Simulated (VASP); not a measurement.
**Sb: single point with PBEsol**

The system is Sb.

```
Sb
1.0
     4.29890    0.00000    0.44399
     0.00000    4.32229    0.00000
    -0.63145    0.00000    6.10744
Sb
4
Cartesian
  3.0663 3.2417 1.8599
  0.9168 1.0806 1.6377
  2.7506 3.2417 4.9137
  0.6011 1.0806 4.6915
```

This isn't the form of Sb at room conditions, which is rhombohedral.

```
Program             : VASP 6.6.1
Task                : single point
Functional          : PBEsol
Potentials or basis : VASP PAW PBE potentials, release 64 (Sb)
Cutoff              : 500 eV
k mesh              : 12 × 12 × 8
Occupations         : gaussian, width 0.1 eV
Spin                : no spin polarisation
```

```json
{
 "Pressure": "0.1 GPa",
 "Band gap on the k mesh": "zero (bands 10 and 11 overlap by 0.83 eV)"
}
```

Levels at points of the mesh, in eV from the Fermi level:
| k point | band 6 | band 7 | band 8 | band 9 | band 10 | band 11 | band 12 | band 13 | band 14 | band 15 |
| --- | --- | --- | --- | --- | --- | --- | --- | --- | --- | --- |
| (0.00, 0.00, 0.00) | -3.72 | -3.72 | -1.73 | -1.72 | -1.65 | 1.96 | 3.26 | 3.39 | 3.39 | 4.72 |
| (0.50, 0.00, 0.00) | -4.17 | -1.45 | -1.45 | -0.95 | -0.95 | 0.63 | 0.63 | 1.64 | 1.64 | 5.03 |
| (0.00, 0.50, 0.00) | -4.17 | -1.45 | -1.45 | -0.95 | -0.95 | 0.63 | 0.63 | 1.64 | 1.64 | 5.03 |
| (0.50, 0.50, 0.00) | -5.89 | -3.77 | -3.77 | -3.70 | -3.70 | 1.95 | 1.95 | 5.42 | 5.42 | 5.55 |
| (0.00, 0.00, 0.50) | -2.91 | -2.91 | -2.91 | -2.15 | -2.15 | 2.60 | 2.60 | 2.83 | 2.83 | 4.26 |
| (0.50, 0.00, 0.50) | -0.63 | -0.63 | -0.63 | -0.61 | -0.61 | -0.61 | -0.61 | 0.26 | 0.26 | 0.26 |
| (0.00, 0.50, 0.50) | -0.63 | -0.63 | -0.63 | -0.61 | -0.61 | -0.61 | -0.61 | 0.26 | 0.26 | 0.26 |
| (0.50, 0.50, 0.50) | -5.05 | -5.05 | -5.05 | 0.20 | 0.20 | 0.20 | 0.20 | 5.04 | 5.04 | 5.04 |

Run time: 8.8 min on 1 thread of Oxide Virtual Turin-like Processor, with other jobs on the host, peak memory 0.56 GiB.

Caveat: the PAW data sets were made with another functional, which shifts forces and pressure a little; spin-orbit coupling is left out, which moves the levels of the heavy elements.
